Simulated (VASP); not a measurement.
A run of VASP 6.6.1:

Contents of INCAR:

```
ALGO = Normal
EDIFF = 1E-7
EDIFFG = -0.03
ENCUT = 500
GGA = PS
GGA_COMPAT = F
IBRION = 2
ISIF = 3
ISMEAR = 1
LASPH = T
LCHARG = F
LREAL = F
LWAVE = F
NELM = 120
NELMIN = 4
NSW = 80
PREC = Accurate
PSTRESS = 400.0
SIGMA = 0.1
```

Contents of KPOINTS:

```
k-points
0
Gamma
  6 6 6
```

The input POSCAR:

```
Al3Ag
1.0
    4.0800000000      0.0000000000      0.0000000000
    0.0000000000      4.0800000000      0.0000000000
    0.0000000000      0.0000000000      4.0800000000
Ag Al
1 3
Direct
    0.0000000000      0.0000000000      0.0000000000
    0.0000000000      0.5000000000      0.5000000000
    0.5000000000      0.0000000000      0.5000000000
    0.5000000000      0.5000000000      0.0000000000
```

Potentials or basis: VASP PAW PBE potentials, release 64 (Ag, Al).

Run with:

```sh
$ cat potpaw_PBE.64/Ag/POTCAR potpaw_PBE.64/Al/POTCAR > POTCAR
$ mpirun -np 1 vasp_std > vasp.out
```

Hardware: 1 thread of Intel Xeon 8481C, with other jobs on the host.

Estimate the wall time of this run.

Wall time 51 s on 1 thread of Intel Xeon 8481C, on a shared host, peak memory 0.19 GiB. Counts: scf iterations 52, k points 20, ion steps 5.
